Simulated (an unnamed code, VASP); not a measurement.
## Sc in VASP and in the unnamed code

```
Sc
1.0
     5.29413    0.00000    0.00000
    -2.64707    4.58485    0.00000
     0.00000    0.00000    3.30075
Sc
3
Cartesian
  2.6471 4.5849 0.0000
  0.0000 3.0566 1.6504
  2.6471 1.5283 1.6504
```

Alike in both runs: task single point; functional r2SCAN; k mesh 8 × 8 × 11; occupations fermi-dirac, width 0.1 eV; no spin polarisation.

```csv
,VASP,unnamed code
version,VASP 6.6.1,unnamed code
potentials or method,"VASP PAW PBE potentials, release 64 (Sc_sv)","plane waves (500 eV) with PAW, scalar-relativistic"
plane-wave cutoff (eV),550,500
valence electrons in the cell,33,33
```

The unnamed code gave:

- pressure (GPa): -3.7
- traceless stress, the component that is largest in VASP (GPa): -0.23

What did VASP give for the same quantities?

Pressure (GPa): -3.5; traceless stress, the component that is largest in VASP (GPa): -0.24.

VASP's potentials were made for PBE, not for r2SCAN. The functional is the same, so the differences come from potentials, cutoffs and numerics.

Run times:

|  | VASP | unnamed code |
| --- | --- | --- |
| wall time | not given | 22 s |
| run on | 1 core | 1 thread |
| processor | virtual AMD Turin | Intel Xeon Platinum 8259CL (Skylake/Cascade Lake) |
| launch command | `mpirun -np 1 vasp_std > vasp.out` | `dft run input.yaml --threads 1 --pin off --max-ram 3584MiB --backend cpu --events-out ev --progress --plain --runs-dir out` |

Each time is that of a single run on a shared host, so it is rough. A time includes anything else that the run computed. The unnamed code was a development build. These times show the scale of the cost.
